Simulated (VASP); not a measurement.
A run of VASP 6.6.1 is set up as follows.

INCAR

```
SYSTEM = LaB6
PREC = Accurate
ENCUT = 500
EDIFF = 1E-6
ISMEAR = 0
SIGMA = 0.05
LREAL = .FALSE.
LASPH = .TRUE.
NELM = 200
ALGO = Normal
ISIF = 2
LWAVE = .FALSE.
LCHARG = .TRUE.
GGA = RE
LELF = .TRUE.
LVHAR = .TRUE.
NBANDS = 24
GGA_COMPAT = .FALSE.
LMAXMIX = 6
```

KPOINTS

```
Automatic mesh
0
G
  6 6 6
  0 0 0
```

Contents of POSCAR:

```
LaB6
1.0
    4.1569950254      0.0000000000      0.0000000000
    0.0000000000      4.1569950254      0.0000000000
    0.0000000000      0.0000000000      4.1569950254
La B
1 6
Direct
    0.0000000000      0.0000000000      0.0000000000
    0.1997467300      0.5000000000      0.5000000000
    0.8002532700      0.5000000000      0.5000000000
    0.5000000000      0.5000000000      0.1997467300
    0.5000000000      0.5000000000      0.8002532700
    0.5000000000      0.1997467300      0.5000000000
    0.5000000000      0.8002532700      0.5000000000
```

Potentials or basis: VASP PAW PBE potentials, release 64 (La, B).

Command:

```console
$ cat potpaw_PBE.64/La/POTCAR potpaw_PBE.64/B/POTCAR > POTCAR
$ mpirun -np 1 vasp_std > vasp.out
```

Estimate the pressure.

2.1 GPa.

What does it give for the band gap on the k mesh?

Zero (an odd number of electrons rules out a gap without spin polarisation).

Predict the largest force.

0.088 eV/Å.

Forces in eV/Å, atoms in the order of the input:
```
La   0.000  0.000  0.000
B   -0.088  0.000  0.000
B    0.088  0.000  0.000
B    0.000  0.000 -0.088
B    0.000  0.000  0.088
B    0.000 -0.088  0.000
B    0.000  0.088  0.000
```

Caveat: the PAW data sets were made with another functional, which shifts forces and pressure a little; spin-orbit coupling is left out, which moves the levels of the heavy elements; an odd number of electrons without spin polarisation forces a metal; a magnetic or distorted state may lie lower.

Timing: the revPBE single point behind this (7 atoms in its input) took 39 s (wall time) on one MPI rank of Intel Xeon 8481C. The host was shared with other jobs.
